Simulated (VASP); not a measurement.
A run of VASP 6.6.1 is set up as follows.

Contents of INCAR:

```
SYSTEM = CuO
PREC = Accurate
ENCUT = 600
EDIFF = 1E-6
ISMEAR = 0
SIGMA = 0.1
LREAL = .False.
LASPH = .True.
NELM = 100
ALGO = Normal
ISIF = 3
LWAVE = .False.
LCHARG = .False.
GGA = PE
IBRION = 2
NSW = 100
EDIFFG = -0.005
KPAR = 4
```

The input KPOINTS:

```
regular mesh
0
Gamma
  14 14 8
  0 0 0
```

POSCAR

```
CuO
1.0
    2.0814198478     -2.0824189921      0.1629648055
    2.0814198478      2.0824189921      0.1629648055
   -0.4035310781      0.0000000000      5.1352739965
Cu O
2 2
Direct
    0.0000000000      0.5000000000      0.0000000000
    0.5000000000      0.0000000000      0.5000000000
    0.5000828519      0.4999171481      0.2500000000
    0.4999171481      0.5000828519      0.7500000000
```

Potentials or basis: VASP PAW PBE potentials, release 64 (Cu, O).

Command:

```bash
$ cat potpaw_PBE.64/Cu/POTCAR potpaw_PBE.64/O/POTCAR > POTCAR
$ mpirun -np 4 vasp_std > vasp.out
```

Task: What does it give for the band gap on the k mesh?

Result: Zero (bands 17 and 18 overlap by 1.18 eV).

Task: Estimate the relaxed cell.

Result: a = 2.952 Å, b = 2.952 Å, c = 5.160 Å, α = 90.01°, β = 90.01°, γ = 89.86°.

The path:
| step | energy change (eV) | largest force (eV/Å) | pressure (GPa) | volume (Å³) |
| --- | --- | --- | --- | --- |
| 1 | 0.0000 | 0.0002 | 0.61 | 44.79 |
| 2 | -0.0002 | 0.0002 | -0.38 | 45.07 |
| 3 | -0.0003 | 0.0002 | 0.03 | 44.95 |
| 4 | -0.0003 | 0.0002 | -0.03 | 44.96 |

Caveat: semilocal functionals often make such compounds metallic where correlation or magnetic order opens a gap, which also shifts bond lengths. With open d or f shells a metallic result of PBE can be an artefact of self-interaction; +U or a hybrid may open a gap.

Time and hardware: the PBE cell relaxation behind this (4 atoms in its input) took 99 s of wall time on 4 MPI ranks of Intel Xeon 6975P-C (Granite Rapids). The host was shared, so the time is rough.
